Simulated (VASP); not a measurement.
Here is a VASP 6.6.1 calculation.

Contents of INCAR:

```
ALGO = Normal ; EDIFF = 1E-6
ENCUT = 520 ; GGA = PS
GGA_COMPAT = F ; ISIF = 2
ISMEAR = -1 ; LASPH = T
LCHARG = F ; LREAL = F
LWAVE = F ; NBANDS = 50
NELM = 120 ; PREC = Accurate
SIGMA = 0.05
```

The input KPOINTS:

```
k-points
0
Gamma
  5 5 2
```

File POSCAR:

```
K2TaNbO6
1.0
    3.9854390000      0.0000000000      0.0000000000
    0.0000000000      3.9854390000      0.0000000000
    0.0000000000      0.0000000000      7.9739814674
K Ta Nb O
2 1 1 6
Direct
    0.0000000000      0.0000000000      0.9988690000
    0.0000000000      0.0000000000      0.5010170000
    0.5000000000      0.5000000000      0.2499430000
    0.5000000000      0.5000000000      0.7499430000
    0.5000000000      0.5000000000      0.9998990000
    0.5000000000      0.5000000000      0.4999870000
    0.0000000000      0.5000000000      0.2499430000
    0.0000000000      0.5000000000      0.7499430000
    0.5000000000      0.0000000000      0.2499430000
    0.5000000000      0.0000000000      0.7499430000
```

Potentials or basis: VASP PAW PBE potentials, release 64 (K_sv, Ta_pv, Nb_sv, O).

Launch:

```console
$ cat potpaw_PBE.64/K_sv/POTCAR potpaw_PBE.64/Ta_pv/POTCAR potpaw_PBE.64/Nb_sv/POTCAR potpaw_PBE.64/O/POTCAR > POTCAR
$ mpirun -np 1 vasp_std > vasp.out
```

Task: Estimate the band gap on the k mesh.

Result: 1.61 eV (least direct gap 1.99 eV).

Task: What does it give for the largest force?

Result: 0.083 eV/Å.

Task: Predict the pressure.

Result: 0.3 GPa.

Forces in eV/Å, atoms in the order of the input:
```
K    0.000  0.000 -0.001
K    0.000  0.000  0.001
Ta   0.000  0.000  0.000
Nb   0.000  0.000  0.000
O    0.000  0.000 -0.083
O    0.000  0.000  0.083
O    0.000  0.000  0.000
O    0.000  0.000  0.000
O    0.000  0.000  0.000
O    0.000  0.000  0.000
```

Caveat: the PAW data sets were made with another functional, which shifts forces and pressure a little; spin-orbit coupling is left out, which moves the levels of the heavy elements.

The PBEsol single point behind this (10 atoms in its input) took 94 s (wall time) on one MPI rank of Intel Xeon (Emerald Rapids). The host was shared, so the time is rough.
